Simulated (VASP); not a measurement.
Input of a VASP 6.6.1 run:

The input INCAR:

```
SYSTEM = Mo
ALGO = Normal
EDIFF = 1E-6
ENCUT = 500
GGA = PE
GGA_COMPAT = .FALSE.
ISIF = 2
ISMEAR = 0
LASPH = .TRUE.
LCHARG = .FALSE.
LREAL = .FALSE.
LWAVE = .FALSE.
NBANDS = 13
NELM = 120
PREC = Accurate
SIGMA = 0.1
```

File KPOINTS:

```
k-points
0
G
  18 18 18
  0 0 0
```

File POSCAR:

```
Mo
1.0
   -1.5958308831      1.5958308831      1.5958308831
    1.5958308831     -1.5958308831      1.5958308831
    1.5958308831      1.5958308831     -1.5958308831
Mo
1
Direct
    0.0000000000      0.0000000000      0.0000000000
```

Potentials or basis: VASP PAW PBE potentials, release 64 (Mo_sv).

Command:

```bash
$ cat potpaw_PBE.64/Mo_sv/POTCAR > POTCAR
$ mpirun -np 1 vasp_std > vasp.out
```

(1) What does it give for the pressure?

(2) Estimate the band gap on the k mesh.

Results:

(1) -6.7 GPa.

(2) zero (bands 7 and 8 overlap by 5.05 eV).

Caveat: the cell stands under tension.

The PBE single point behind this took 37 s on one MPI rank of Intel Xeon (Emerald Rapids). The host was shared with other jobs, which can slow a run.
